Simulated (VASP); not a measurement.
A run of VASP 6.6.1:

File INCAR:

```
  PREC = Accurate
  ENCUT = 600
  EDIFF = 1E-6
  ISMEAR = 1
  SIGMA = 0.1
  LREAL = False
  LASPH = True
  NELM = 120
  ALGO = Normal
  ISIF = 2
  LWAVE = False
  LCHARG = False
  GGA = B5
  ALDAX = 1.0
  AGGAX = 1.0
  AGGAC = 1.0
  ALDAC = 0.0
  IVDW = 12
  VDW_S6 = 1.0
  VDW_S8 = 2.6996
  VDW_A1 = 0.4298
  VDW_A2 = 4.2359
  NBANDS = 18
  GGA_COMPAT = False
```

File KPOINTS:

```
regular mesh
0
Gamma
  9 9 9
```

Contents of POSCAR:

```
CuPd
1.0
    2.9654380419      0.0000000000      0.0000000000
    0.0000000000      2.9654380419      0.0000000000
    0.0000000000      0.0000000000      2.9654380419
Cu Pd
1 1
Direct
    0.0000000000      0.0000000000      0.0000000000
    0.5000000000      0.5000000000      0.5000000000
```

Potentials or basis: VASP PAW PBE potentials, release 64 (Cu, Pd).

Run with:

```bash
$ cat potpaw_PBE.64/Cu/POTCAR potpaw_PBE.64/Pd/POTCAR > POTCAR
$ mpirun -np 1 vasp_std > vasp.out
```

Hardware: 1 thread of Intel Xeon 8481C, with other jobs on the host.

Question: How long does it take, and how much memory?

Answer: Wall time 28 s on 1 thread of Intel Xeon 8481C, on a shared host, peak memory 0.16 GiB. Counts: scf iterations 13, k points 35.
